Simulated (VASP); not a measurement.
A run of VASP 6.6.1:

File INCAR:

```
SYSTEM = Cr
  PREC = Accurate
  ENCUT = 500
  EDIFF = 1E-6
  ISMEAR = 0
  SIGMA = 0.1
  LREAL = .FALSE.
  LASPH = .TRUE.
  NELM = 120
  ALGO = Normal
  ISIF = 2
  LWAVE = .FALSE.
  LCHARG = .TRUE.
  GGA = PE
  IVDW = 12
  LELF = .TRUE.
  LVHAR = .TRUE.
  NBANDS = 12
  GGA_COMPAT = .FALSE.
```

Contents of KPOINTS:

```
Automatic mesh
0
G
  8 8 8
  0 0 0
```

The input POSCAR:

```
Cr
1.0
   -1.4000000000      1.4000000000      1.4000000000
    1.4000000000     -1.4000000000      1.4000000000
    1.4000000000      1.4000000000     -1.4000000000
Cr
1
Direct
    0.0000000000      0.0000000000      0.0000000000
```

Potentials or basis: VASP PAW PBE potentials, release 64 (Cr_pv).

Launch:

```sh
$ cat potpaw_PBE.64/Cr_pv/POTCAR > POTCAR
$ mpirun -np 1 vasp_std > vasp.out
```

Hardware: 1 thread of AMD EPYC (Zen 3), on a shared host.

**Question.** How long does it take, and how much memory?

**Answer.** Run time: 5.2 s on 1 thread of AMD EPYC (Zen 3), on a shared host, peak memory 0.1 GiB. Counts: scf iterations 12, k points 29.
